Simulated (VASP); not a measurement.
**V3F7: single point with PBE**

Crystal: V3F7.

```
V F
1.0
     7.81092    0.00000    0.00000
     0.00000    7.81092    0.00000
     0.00000    0.00000    3.90229
V F
3 7
Direct
  0.00000 0.00000 0.00000
  0.00000 0.50000 0.00000
  0.50000 0.00000 0.00000
  0.00000 0.00000 0.50000
  0.00000 0.74715 0.00000
  0.00000 0.25285 0.00000
  0.74715 0.00000 0.00000
  0.25285 0.00000 0.00000
  0.00000 0.50000 0.50000
  0.50000 0.00000 0.50000
```

The cell was generated, and may not be a known phase.

```yaml
Program: VASP 6.6.1
Task: single point
Functional: PBE
Potentials_or_basis: VASP PAW PBE potentials, release 64 (V_sv, F)
Cutoff: 520 eV
k_mesh: 2 × 2 × 4
Occupations: gaussian, width 0.1 eV
Spin: collinear spin, ferromagnetic start
Starting_moments: "[2.0, 2.0, 2.0, 0.0, 0.0, 0.0, 0.0, 0.0, 0.0, 0.0] μB"
```

```json
{"Pressure": "-0.1 GPa", "Largest force": "0.021 eV/Å", "Band gap on the k mesh": "zero (filled and empty bands overlap)", "Net moment": "8.00 μB per cell", "Site moments": "V +2.06, +2.50 (each value once); F +0.01, -0.01, -0.02 (each value once) μB", "Valence electrons inside the program's atomic spheres": "V 11.27, 11.34 (each value once); F 6.12, 6.11 (each value once)"}
```

Forces in eV/Å, atoms in the order of the input:
```
V    0.000  0.000  0.000
V    0.000  0.000  0.000
V    0.000  0.000  0.000
F    0.000  0.000  0.000
F    0.000  0.021  0.000
F    0.000 -0.021  0.000
F    0.021  0.000  0.000
F   -0.021  0.000  0.000
F    0.000  0.000  0.000
F    0.000  0.000  0.000
```

Stress tensor (GPa, compression positive):
```
-0.20  0.00  0.00
 0.00 -0.20  0.00
 0.00  0.00 -0.04
```

Levels at points of the mesh, in eV from the Fermi level:
Spin up:
```tsv
k point	band 45	band 46	band 47	band 48	band 49	band 50	band 51	band 52	band 53	band 54
(0.00, 0.00, 0.00)	-0.67	-0.67	-0.64	-0.05	-0.02	-0.02	0.32	0.86	0.90	1.59
(0.50, 0.00, 0.00)	-0.68	-0.67	-0.65	-0.33	-0.12	-0.02	0.19	0.88	1.44	1.45
(0.50, 0.50, 0.00)	-0.66	-0.66	-0.40	-0.34	-0.31	-0.12	-0.12	1.27	1.48	1.48
(0.00, 0.00, 0.50)	-0.07	-0.03	0.25	0.25	0.34	0.54	0.54	1.27	2.07	3.72
(0.50, 0.00, 0.50)	-0.07	0.09	0.20	0.25	0.25	0.35	0.54	1.49	2.77	2.97
(0.50, 0.50, 0.50)	-0.09	0.09	0.09	0.24	0.25	0.33	0.37	2.10	2.98	2.98
```
Spin down:
```tsv
k point	band 36	band 37	band 38	band 39	band 40	band 41	band 42	band 43	band 44	band 45
(0.00, 0.00, 0.00)	-5.42	-5.31	-5.25	-5.13	-5.13	1.00	1.38	1.38	1.56	1.93
(0.50, 0.00, 0.00)	-5.57	-5.28	-5.27	-5.21	-5.13	1.38	1.39	1.54	1.72	1.74
(0.50, 0.50, 0.00)	-5.57	-5.49	-5.23	-5.23	-5.18	1.58	1.58	1.74	1.74	1.83
(0.00, 0.00, 0.50)	-5.64	-5.61	-5.40	-4.64	-4.64	1.61	1.81	2.13	2.20	2.20
(0.50, 0.00, 0.50)	-5.69	-5.32	-5.04	-4.84	-4.64	1.76	2.00	2.03	2.20	2.36
(0.50, 0.50, 0.50)	-5.24	-5.14	-4.97	-4.84	-4.84	1.98	2.05	2.05	2.37	2.37
```

It used 510 s of CPU time on 1 thread of Intel Xeon 8481C (shared host).

Caveat: the k points lie up to 0.40 Å⁻¹ apart, too coarse for converged energies and pressures of a metal; semilocal functionals often make such compounds metallic where correlation or magnetic order opens a gap, which also shifts bond lengths. With open d or f shells a metallic result of PBE can be an artefact of self-interaction; +U or a hybrid may open a gap.
